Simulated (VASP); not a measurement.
Here is a VASP 6.6.1 calculation.

The input POSCAR:

```
Zn3Ga5N5O3
1.0
    9.6579590000      0.0000000000      0.0000000000
    0.0000000000     11.1617470000      0.0000000000
    0.0000000000      0.0000000000     10.4548560000
Zn Ga N O
18 30 30 18
Direct
    0.1657630000      0.1000450000      0.2599650000
    0.9770730000      0.3232560000      0.7629070000
    0.8365320000      0.0886550000      0.7535720000
    0.6628350000      0.3309420000      0.2479080000
    0.6828170000      0.3347260000      0.7559550000
    0.5014810000      0.5843390000      0.2497580000
    0.5263070000      0.5809830000      0.7564100000
    0.6570270000      0.8254290000      0.7553040000
    0.3334370000      0.1519100000      0.4915530000
    0.3353170000      0.1608060000      0.0062000000
    0.1639310000      0.4066890000      0.9963870000
    0.6553500000      0.1723040000      0.4947920000
    0.6585510000      0.1742490000      0.0058860000
    0.5131710000      0.4226560000      0.0065780000
    0.1684310000      0.9188850000      0.4882870000
    0.8312250000      0.4033970000      0.5046720000
    0.6627900000      0.6681480000      0.0010690000
    0.8290680000      0.9135720000      0.0018190000
    0.1585060000      0.0901520000      0.7575990000
    0.9883680000      0.3290490000      0.2507380000
    0.5012190000      0.0858640000      0.2528590000
    0.5059510000      0.0764420000      0.7561570000
    0.3480950000      0.3288730000      0.2438940000
    0.3425300000      0.3342200000      0.7522380000
    0.1720770000      0.5835270000      0.2434230000
    0.1634540000      0.5869050000      0.7483300000
    0.9959760000      0.8377800000      0.2524650000
    0.9977280000      0.8305300000      0.7530200000
    0.8304940000      0.0839690000      0.2431510000
    0.3397180000      0.8322990000      0.2494740000
    0.3370000000      0.8395900000      0.7504920000
    0.8162860000      0.5776790000      0.2446220000
    0.8315620000      0.5785160000      0.7514990000
    0.6680670000      0.8346280000      0.2493780000
    0.0066960000      0.1673170000      0.5039590000
    0.9993500000      0.1678700000      0.0046560000
    0.1629760000      0.4092290000      0.4962540000
    0.9940540000      0.6710960000      0.5021790000
    0.9884580000      0.6682390000      0.9924960000
    0.5112040000      0.4199670000      0.4938570000
    0.3425850000      0.6728120000      0.4963620000
    0.3427670000      0.6635350000      0.0022350000
    0.1584840000      0.9200990000      0.9960400000
    0.8312120000      0.4135450000      0.9995580000
    0.6636490000      0.6715120000      0.5005840000
    0.4994870000      0.9182460000      0.4974270000
    0.5214550000      0.9272920000      0.0038620000
    0.8354330000      0.9139260000      0.4940500000
    0.9938120000      0.1678890000      0.1893210000
    0.0050070000      0.1652120000      0.6853550000
    0.3357200000      0.1688690000      0.1940840000
    0.0045700000      0.6676310000      0.6852710000
    0.6668630000      0.1587230000      0.1944490000
    0.4931880000      0.4208170000      0.1930800000
    0.3213960000      0.6724330000      0.1835180000
    0.8410700000      0.4221320000      0.1876150000
    0.8416560000      0.4236550000      0.6856410000
    0.6697480000      0.6729210000      0.1953990000
    0.6797840000      0.6658440000      0.6794350000
    0.4977740000      0.9167060000      0.1876810000
    0.4903040000      0.9186340000      0.6832630000
    0.8372450000      0.9167130000      0.1955090000
    0.1599340000      0.0837590000      0.4451620000
    0.1610120000      0.0801380000      0.9395520000
    0.0065920000      0.3314590000      0.4350000000
    0.9980890000      0.3296430000      0.9475470000
    0.5006730000      0.0762220000      0.4371240000
    0.4968220000      0.0804290000      0.9338370000
    0.9993280000      0.8273590000      0.4352570000
    0.0061010000      0.8283020000      0.9359730000
    0.6631860000      0.3358040000      0.4391510000
    0.6702300000      0.3354530000      0.9385750000
    0.4978380000      0.5851120000      0.4494220000
    0.4894940000      0.5854140000      0.9332740000
    0.3351320000      0.8295270000      0.4342080000
    0.8385260000      0.5796800000      0.9375480000
    0.6680800000      0.8359710000      0.4398330000
    0.6639280000      0.8353640000      0.9381620000
    0.3322080000      0.1706550000      0.6984570000
    0.1666340000      0.4202400000      0.1994450000
    0.1935980000      0.4317960000      0.6777170000
    0.0044920000      0.6658200000      0.1868080000
    0.6598870000      0.1576280000      0.6898130000
    0.4926220000      0.4103790000      0.6794830000
    0.3154180000      0.6790390000      0.6833210000
    0.1647850000      0.9038590000      0.1810360000
    0.1669010000      0.9170610000      0.7025410000
    0.8493480000      0.9146880000      0.6780870000
    0.3326990000      0.3456230000      0.4406510000
    0.3306520000      0.3352130000      0.9263500000
    0.1635080000      0.5819750000      0.4359150000
    0.1665950000      0.5901010000      0.9320350000
    0.8425290000      0.0781110000      0.4403590000
    0.8426030000      0.0833870000      0.9404870000
    0.3235490000      0.8310320000      0.9347990000
    0.8377170000      0.5937500000      0.4304770000
```

Contents of INCAR.step1:

```
PREC = Accurate
ENCUT = 770
ISMEAR = -1
SIGMA = 0.05
LREAL = Auto
LASPH = True
NELM = 120
NBANDS = 486
ISYM = -1
GGA = PE
ALGO = Normal
EDIFF = 1E-5
LWAVE = True
LCHARG = False
GGA_COMPAT = False
KPAR = 1
```

The input INCAR.step2:

```
PREC = Accurate
ENCUT = 770
EDIFF = 1E-6
ISMEAR = -1
SIGMA = 0.05
LREAL = Auto
LASPH = True
NELM = 120
ALGO = Normal
ISIF = 2
LWAVE = False
LCHARG = True
METAGGA = R2SCAN
LMIXTAU = True
LELF = True
LVHAR = True
NBANDS = 486
ISYM = -1
ISTART = 1
GGA_COMPAT = False
KPAR = 1
```

KPOINTS

```
explicit points
1
Reciprocal
  0.25000000   0.25000000   0.25000000 1
```

Potentials or basis: VASP PAW PBE potentials, release 64 (Zn, Ga_d, N, O).

Run with:

```sh
$ cat potpaw_PBE.64/Zn/POTCAR potpaw_PBE.64/Ga_d/POTCAR potpaw_PBE.64/N/POTCAR potpaw_PBE.64/O/POTCAR > POTCAR
$ cp INCAR.step1 INCAR
$ mpirun -np 8 vasp_std > vasp.out
$ cp INCAR.step2 INCAR
$ mpirun -np 8 vasp_std > vasp.out
```

**Question.** What does it give for the band gap on the k mesh?

**Answer.** 1.24 eV.

**Question.** Predict the largest force.

**Answer.** 0.207 eV/Å.

Stress tensor (GPa, compression positive):
```
 1.27 -0.14 -0.33
-0.14  1.23 -0.03
-0.33 -0.03  1.17
```

Caveat: the PAW data sets were made with another functional, which shifts forces and pressure a little; a shifted mesh leaves out Γ, where band edges can lie. A k mesh can miss the band edges.

Timing: the r2SCAN single point behind this (96 atoms in its input) took 24 min of wall time on 8 MPI ranks of AMD EPYC 7R13 (Zen 3). The host was shared, so the time is rough.
